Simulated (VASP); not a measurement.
A run of VASP 6.6.1 is set up as follows.

Contents of INCAR:

```
SYSTEM = TiMoSe3
PREC = Accurate
ENCUT = 500
EDIFF = 1E-6
ISMEAR = 0
SIGMA = 0.15
LREAL = .False.
LASPH = .True.
NELM = 200
ALGO = Normal
ISIF = 2
LWAVE = .False.
LCHARG = .False.
ISPIN = 2
MAGMOM = 1 1 0 0 0
LORBIT = 11
LMAXMIX = 4
GGA = PE
NBANDS = 34
GGA_COMPAT = .False.
```

File KPOINTS:

```
Automatic mesh
0
Gamma
  3 3 2
  0 0 0
```

File POSCAR:

```
TiMoSe3
1.0
    3.6380260192      0.0000000000      0.0000000000
    0.0000000000      3.6380260192      0.0000000000
    0.0000000000      0.0000000000      9.6502930171
Ti Mo Se
1 1 3
Direct
    0.5000000000      0.5000000000      0.5000000000
    0.5000000000      0.5000000000      0.0000000000
    0.5000000000      0.5000000000      0.7593269609
    0.5000000000      0.5000000000      0.2406730391
    0.0000000000      0.0000000000      0.5000000000
```

Potentials or basis: VASP PAW PBE potentials, release 64 (Ti_sv, Mo_sv, Se).

Run with:

```bash
$ cat potpaw_PBE.64/Ti_sv/POTCAR potpaw_PBE.64/Mo_sv/POTCAR potpaw_PBE.64/Se/POTCAR > POTCAR
$ mpirun -np 1 vasp_std > vasp.out
```

Q: What does it give for the net moment?

A: 1.10 μB per cell.

Q: Predict the largest force.

A: 0.165 eV/Å.

Stress tensor (GPa, compression positive):
```
-1.51  0.00  0.00
 0.00 -1.51  0.00
 0.00  0.00 -0.31
```

Caveat: the k points lie up to 0.58 Å⁻¹ apart.

Run time: the PBE single point behind this (5 atoms in its input) took 86 s of wall time on one MPI rank of Intel Xeon 8481C. The host was shared with other jobs, which can slow a run.
